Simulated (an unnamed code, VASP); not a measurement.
In: VASP beside the unnamed code

```
CELL_PARAMETERS angstrom
3.30561 0.00000 0.00000
-1.65280 2.86274 0.00000
0.00000 0.00000 5.43724
ATOMIC_POSITIONS crystal
In 0.33333 0.66667 0.25000
In 0.66667 0.33333 0.75000
```

Alike in both runs: functional PBEsol; k mesh 15 × 15 × 8; occupations gaussian, width 0.1 eV; no spin polarisation.

The unnamed code relaxed the structure, and its values are those at the end. VASP's run is a single point on that final structure, the one shown.

```csv
,VASP,unnamed code
version,VASP 6.6.1,unnamed code
potentials or method,"VASP PAW PBE potentials, release 64 (In_d)","scalar-relativistic, plane waves, PAW"
plane-wave cutoff (eV),520,420
valence electrons in the cell,26,26
```

|  | VASP | unnamed code | unnamed code less VASP |
| --- | --- | --- | --- |
| gap on the k mesh at the Fermi level (eV) | none | none | - |
| pressure (GPa) | 0.0 | 0.0 | -0.04 |

VASP's potentials were made for PBE, not for PBEsol. A gap of «none» marks a metal or a gap that the smearing closes. The functional is the same, so the differences come from potentials, cutoffs and numerics.
